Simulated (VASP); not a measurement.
# HfN (Fm-3m) in VASP: single point with PBEsol

Aim: the single point of HfN with PBEsol.

All numbers are computed with VASP 6.6.1; they aren't measurements. Logs are shortened: lines on timing, memory, paths and dates and some standing lists are left out, and cuts for length are marked.

### Step 1. The cell of the first run

It takes space group Fm-3m (No. 225, cubic). Conventional cell: a = 4.502 Å, b = 4.502 Å, c = 4.502 Å, α = 90.00°, β = 90.00°, γ = 90.00°. Within 3.0 Å of Hf (site symmetry m-3m) lie 6 N at 2.25 Å. N (site symmetry m-3m) has 6 Hf at 2.25 Å within 3.0 Å.

### Step 2. Single point, PBEsol (atom 2 moved 0.45 Å, then relaxed in part)

File INCAR:

```
SYSTEM = HfN
  ALGO = Normal
  EDIFF = 1E-6
  ENCUT = 520
  GGA = PS
  ISIF = 2
  ISMEAR = 0
  LASPH = .True.
  LCHARG = .False.
  LREAL = .False.
  LWAVE = .False.
  NBANDS = 14
  NELM = 80
  PREC = Accurate
  SIGMA = 0.15
```

File KPOINTS:

```
k-points
0
Gamma
  14 14 14
  0 0 0
```

File POSCAR:

```
HfN
1.0
   -0.0000049321      2.2507933828      2.2507927715
    2.2507558759      0.0000257384      2.2507621011
    2.2507823040      2.2507891405     -0.0000006897
Hf N
1 1
Direct
   -0.0000014027      0.0000034296     -0.0000005448
    0.5000014027      0.4999965704      0.5000005448
```

Potentials or basis: VASP PAW PBE potentials, release 64 (Hf_pv, N).

Launch:

```sh
cat potpaw_PBE.64/Hf_pv/POTCAR potpaw_PBE.64/N/POTCAR > POTCAR
mpirun -np 1 vasp_std > vasp.out
```

OUTCAR:

```text
SYSTEM = HfN
   EDIFF = 1E-6
   ENCUT = 520
   GGA = PS
   ISIF = 2
   ISMEAR = 0
   LASPH = .True.
   LREAL = .False.
   NELM = 80
   PREC = Accurate

 ion  position               nearest neighbor table
   1  1.000  0.000  1.000-   2 2.25   2 2.25   2 2.25   2 2.25   2 2.25   2 2.25
   2  0.500  0.500  0.500-   1 2.25   1 2.25   1 2.25   1 2.25   1 2.25   1 2.25

  LATTYP: Found a trigonal (rhomboedric) cell.
 ALAT       =     3.1830612945
 COS(alpha) =     0.4999860181

  Lattice vectors:

 A1 = (   2.2507608080,  -2.2507676444,  -0.0000306704)
 A2 = (   2.2507558759,   0.0000257384,   2.2507621011)
 A3 = (  -0.0000264281,  -2.2507634021,   2.2507627908)

Analysis of symmetry for initial positions (statically):
=====================================================================
 Subroutine PRICEL returns:
 Original cell was already a primitive cell.

 Routine SETGRP: Setting up the symmetry group for a
 trigonal (rhombohedral) supercell.

 Subroutine GETGRP returns: Found 12 space group operations
 (whereof 12 operations were pure point group operations)
 out of a pool of 12 trial point group operations.

The static configuration has the point symmetry D_3d.

Analysis of symmetry for dynamics (positions and initial velocities):
=====================================================================
 Subroutine PRICEL returns:
 Original cell was already a primitive cell.

 Routine SETGRP: Setting up the symmetry group for a
 trigonal (rhombohedral) supercell.

 Subroutine GETGRP returns: Found 12 space group operations
 (whereof 12 operations were pure point group operations)
 out of a pool of 12 trial point group operations.

The dynamic configuration has the point symmetry D_3d.

 Subroutine INISYM returns: Found 12 space group operations
 (whereof 12 operations are pure point group operations),
 and found     1 'primitive' translations

----------------------------------------------------------------------------------------

                                     Primitive cell

  volume of cell :      22.8048

  direct lattice vectors                    reciprocal lattice vectors
    -0.000004932  2.250793383  2.250792772    -0.222145559  0.222144952  0.222142404
     2.250755876  0.000025738  2.250762101     0.222148654 -0.222147911  0.222148458
     2.250782304  2.250789140 -0.000000690     0.222143437  0.222145789 -0.222145363

  length of vectors
     3.183102096  3.183053887  3.183091694     0.384765222  0.384772213  0.384766189

  position of ions in fractional coordinates (direct lattice)
     0.999998597  0.000003430  0.999999455
     0.500001403  0.499996570  0.500000545

  ion indices of the primitive-cell ions
   primitive index   ion index
                 1           1
                 2           2

----------------------------------------------------------------------------------------

 KPOINTS: k-points

Automatic generation of k-mesh.
 Grid dimensions read from file:
 generate k-points for:   14   14   14

 Generating k-lattice:

  Cartesian coordinates                     Fractional coordinates (reciprocal lattice)
    -0.015867540  0.015867497  0.015867315     0.071428571  0.000000000 -0.000000000
     0.015867761 -0.015867708  0.015867747    -0.000000000  0.071428571 -0.000000000
     0.015867388  0.015867556 -0.015867526    -0.000000000 -0.000000000  0.071428571

  Length of vectors
     0.027483230  0.027483730  0.027483299

  Shift w.r.t. Gamma in fractional coordinates (k-lattice)
     0.000000000  0.000000000  0.000000000

 Subroutine IBZKPT returns following result:
 ===========================================

 Found    288 irreducible k-points:

 Following reciprocal coordinates:
            Coordinates               Weight
  0.000000  0.000000  0.000000      1.000000
  0.071429 -0.000000 -0.000000      6.000000
  0.000000 -0.071429 -0.000000      2.000000
  0.142857 -0.000000 -0.000000      6.000000
  0.000000 -0.142857 -0.000000      2.000000
  0.214286 -0.000000 -0.000000      6.000000
[... 16 lines left out ...]
  0.285714  0.071429 -0.000000      6.000000
  0.000000 -0.285714 -0.071429      6.000000
 [... further k-points ...]
   k-points           NKPTS =    288   k-points in BZ     NKDIM =    288   number of bands    NBANDS=     14
   number of dos      NEDOS =    301   number of ions     NIONS =      2
   total plane-waves  NPLWV =  13824
   dimension x,y,z NGX =    24 NGY =   24 NGZ =   24
   dimension x,y,z NGXF=    48 NGYF=   48 NGZF=   48
   ions per type =               1   1
   NGX,Y,Z   is equivalent  to a cutoff of  12.53, 12.53, 12.53 a.u.
   NGXF,Y,Z  is equivalent  to a cutoff of  25.07, 25.07, 25.07 a.u.
 SYSTEM =  HfN
   PREC   = accura    normal or accurate (medium, high low for compatibility)
   ISTART =      0    job   : 0-new  1-cont  2-samecut
   ICHARG =      2    charge: 1-file 2-atom 10-const
   ISPIN  =      1    spin polarized calculation?
   LNONCOLLINEAR =      F non collinear calculations
   LSORBIT =      F    spin-orbit coupling
   LASPH  =      T    aspherical Exc in radial PAW
   ENCUT  =  520.0 eV  38.22 Ry    6.18 a.u.   5.92  5.92  5.92*2*pi/ulx,y,z
   NELM   =     80;   NELMIN=  2; NELMDL= -5     # of ELM steps
   EDIFF  = 0.1E-05   stopping-criterion for ELM
   LREAL  =      F    real-space projection
   EDIFFG = 0.1E-04   stopping-criterion for IOM
   NSW    =      0    number of steps for IOM
   IBRION =     -1    ionic relax: 0-MD 1-quasi-New 2-CG
   NFREE  =      0    steps in history (QN), initial steepest desc. (CG)
   ISIF   =      2    stress and relaxation
   ISYM   =      2    0-nonsym 1-usesym 2-fastsym
   POTIM  = 0.5000    time-step for ionic-motion
   TEBEG  =    0.0;   TEEND  =   0.0 temperature during run
   PSTRESS=    0.0 pullay stress
   NELECT =      15.0000    total number of electrons
   NUPDOWN=      -1.0000    fix difference up-down
   EMIN   =  10.00;   EMAX   =-10.00  energy-range for DOS
   EFERMI =   0.00;   METHOD = LEGACY
   ISMEAR =     0;   SIGMA  =   0.15  broadening in eV -4-tet -1-fermi 0-gaus
   EFERMI_NEDOS =   21; number of points for ismear=-14 and -15
   IALGO  =     38    algorithm
   IMIX   =      4    mixing-type and parameters
     AMIX     =   0.40;   BMIX     =  1.00
     AMIX_MAG =   1.60;   BMIX_MAG =  1.00
  volume/ion in A,a.u.               =      11.40        76.95
  Fermi-wavevector in a.u.,A,eV,Ry     =   1.423737  2.690472 27.579363  2.027026
  Thomas-Fermi vector in A             =   2.544302
   LORBIT       =      0    0 simple, 1 ext, 2 COOP (PROOUT), +10 PAW based schemes
   GGA     = PS    functional components
   LHFCALC =     F    Hartree Fock is set to
   AEXX    =    0.0000 exact exchange contribution
   IVDW    =     0    specifies the selected vdW correction
   LEPSILON=     F    determine dielectric tensor
   LRPA    =     F    only Hartree local field effects (RPA)
 non-spin polarized calculation
 Gauss-broadening in eV      SIGMA  =   0.15
  energy-cutoff  :      520.00
  volume of cell :       22.80
 maximum number of plane-waves:       636
   NGX = 11   NGY = 11   NGZ = 11

 number of electron      15.0000002 magnetization

 Free energy of the ion-electron system (eV)
  ---------------------------------------------------
  ext. energy  EPLUGINS =         0.00000000
  ---------------------------------------------------
  free energy    TOTEN  =       -22.99296346 eV

  energy without entropy =      -22.98446073  energy(sigma->0) =      -22.98871210

 E-fermi :   8.2883     XC(G=0): -12.9511

 val. band max:        8.2641994456   @ k =   0.5000   0.2143  -0.0000
 cond. band min:       8.3036122190   @ k =   0.1429  -0.0000  -0.0000
 fundamental gap:      0.0394127734
 Fermi energy:         8.2883006347

 k-point     1 :       0.0000    0.0000    0.0000
  band No.  band energies     occupation
      1     -22.7210      2.00000
      2     -22.7210      2.00000
      3     -22.7209      2.00000
      4      -9.2070      2.00000
      5       5.3001      2.00000
      6       5.3001      2.00000
      7       5.3002      2.00000
      8       7.9185      1.99951
      9       7.9186      1.99951
     10       7.9188      1.99950
     11      10.2134      0.00000
     12      10.2665      0.00000
     13      10.2665      0.00000
     14      17.8607      0.00000

 k-point     2 :       0.0714   -0.0000   -0.0000
  band No.  band energies     occupation
      1     -22.7764      2.00000
      2     -22.7255      2.00000
      3     -22.7255      2.00000
      4      -9.0844      2.00000
      5       4.7732      2.00000
      6       4.9887      2.00000
      7       4.9888      2.00000
      8       8.0652      1.96454
      9       8.0968      1.92900
     10       8.0970      1.92867
     11      10.5903      0.00000
     12      10.6716      0.00000
     13      10.6716      0.00000
     14      18.2677      0.00000

 k-point     3 :       0.0000   -0.0714   -0.0000
  band No.  band energies     occupation
      1     -22.7764      2.00000
      2     -22.7255      2.00000
      3     -22.7255      2.00000
      4      -9.0844      2.00000
      5       4.7733      2.00000
      6       4.9887      2.00000
      7       4.9887      2.00000
      8       8.0654      1.96439
      9       8.0967      1.92909
     10       8.0968      1.92900
     11      10.5903      0.00000
     12      10.6716      0.00000
     13      10.6716      0.00000
     14      18.2678      0.00000
[... 324 lines left out ...]
 k-point    23 :       0.2857    0.0714   -0.0000
  band No.  band energies     occupation
      1     -23.2894      2.00000
      2     -22.8009      2.00000
      3     -22.7765      2.00000
      4      -7.7906      2.00000
      5       1.5101      2.00000
      6       3.0540      2.00000
      7       3.3881      2.00000
      8       8.3497      0.56237
      9      10.0761      0.00000
     10      10.3715      0.00000
     11      12.8932      0.00000
     12      13.2534      0.00000
     13      15.0454      0.00000
     14      20.5894      0.00000

 k-point    24 :       0.0000   -0.2857   -0.0714
  band No.  band energies     occupation
      1     -23.2894      2.00000
      2     -22.8009      2.00000
      3     -22.7766      2.00000
      4      -7.7905      2.00000
      5       1.5101      2.00000
      6       3.0539      2.00000
      7       3.3881      2.00000
      8       8.3496      0.56300
      9      10.0760      0.00000
     10      10.3716      0.00000
     11      12.8932      0.00000
     12      13.2535      0.00000
     13      15.0456      0.00000
     14      20.5894      0.00000

 [... further k-points ...]
[... 5 lines left out ...]
  --------------------------------------------------------------------------------------
  -------------------------------------------------------------------------------------
  Total       -0.3036685     -0.3036703     -0.3036702     -0.0001984     -0.0001996      0.0001997
  in kB      -21.3345519    -21.3346815    -21.3346699     -0.0139401     -0.0140206      0.0140336
  external PRESSURE =     -21.3346344 kB  Pullay stress =       0.0000000 kB

 VOLUME and BASIS-vectors are now :
 -----------------------------------------------------------------------------
  energy-cutoff  :      520.00
  volume of cell :       22.80
      direct lattice vectors                 reciprocal lattice vectors
    -0.000004932  2.250793383  2.250792772    -0.222145559  0.222144952  0.222142404
     2.250755876  0.000025738  2.250762101     0.222148654 -0.222147911  0.222148458
     2.250782304  2.250789140 -0.000000690     0.222143437  0.222145789 -0.222145363

 POSITION                                       TOTAL-FORCE (eV/Angst)
 -----------------------------------------------------------------------------------
      2.25078      4.50158      2.25080         0.000000     -0.000000     -0.000000
      2.25076      2.25081      2.25077        -0.000000      0.000000      0.000000
 -----------------------------------------------------------------------------------
    total drift:                                0.002829     -0.001910      0.001988

  FREE ENERGIE OF THE ION-ELECTRON SYSTEM (eV)
  ---------------------------------------------------
  free  energy   TOTEN  =       -22.9929634633 eV

  energy  without entropy=      -22.9844607342  energy(sigma->0) =      -22.98871210
```

It took 38 s on 1 thread of Intel Xeon 6975P-C (Granite Rapids), shared host; peak memory 0.21 GiB.

What came out:

```yaml
Free_energy: -22.9930 eV
Pressure: -2.1 GPa
```

Caveat: the cell differs from its parent crystal (atom 2 moved 0.45 Å, then relaxed in part); the PAW data sets were made with another functional, which shifts forces and pressure a little; spin-orbit coupling is left out, which moves the levels of the heavy elements.
